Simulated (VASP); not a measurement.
The system is Ba4Er.

```
CELL_PARAMETERS angstrom
5.87479 0.00000 0.00000
0.00000 5.87479 0.00000
0.00000 0.00000 5.87479
ATOMIC_POSITIONS crystal
Ba 0.50000 0.00000 0.00000
Ba 0.00000 0.50000 0.00000
Ba 0.00000 0.00000 0.50000
Ba 0.50000 0.50000 0.50000
Er 0.00000 0.00000 0.00000
```

The cell was generated, and may not be a known phase.

| Quantity | Value |
| --- | --- |
| Program | VASP 6.6.1 |
| Task | relaxation of cell and atoms |
| Functional | PBE |
| Potentials or basis | VASP PAW PBE potentials, release 64 (Ba_sv, Er_3), 4f in core |
| Cutoff | 500 eV |
| k mesh | 3 × 3 × 3 |
| Occupations | gaussian, width 0.2 eV |
| Spin | no spin polarisation |

At the start: pressure 7.0 GPa; volume 40.55 Å³/atom.

Q: How do energy, volume and symmetry change on relaxing?

A: Over 4 steps the energy falls by 357.6 meV/atom and the volume is 63.21 Å³/atom (+55.9 %); space group Pm-3m (No. 221, to 0.1 Å) before and after.

The path:
```csv
step,energy change (eV),largest force (eV/Å),pressure (GPa),volume (Å³)
1,0.0000,0.0000,7.03,202.76
2,-1.4597,0.0000,2.05,259.54
3,-1.7557,0.0000,0.54,298.06
4,-1.7880,0.0000,0.05,316.03
```

Final structure:
```yaml
crystal:
  lattice:
    - [6.81149, 0.00000, 0.00000]
    - [0.00000, 6.81149, 0.00000]
    - [0.00000, 0.00000, 6.81149]
  atoms:
    - { symbol: Ba, position: [0.50000, 0.00000, 0.00000] }
    - { symbol: Ba, position: [0.00000, 0.50000, 0.00000] }
    - { symbol: Ba, position: [0.00000, 0.00000, 0.50000] }
    - { symbol: Ba, position: [0.50000, 0.50000, 0.50000] }
    - { symbol: Er, position: [0.00000, 0.00000, 0.00000] }
```

Caveat: the volume moved by over 15 % at a fixed basis, so the end points are rough.

Timing: the PBE cell relaxation behind this (5 atoms in its input) took 2 min (wall time) on one MPI rank of AMD EPYC 9R45 (Zen 5). The command was `mpirun -np 1 vasp_std > vasp.out`. The host was shared, so the time is rough.
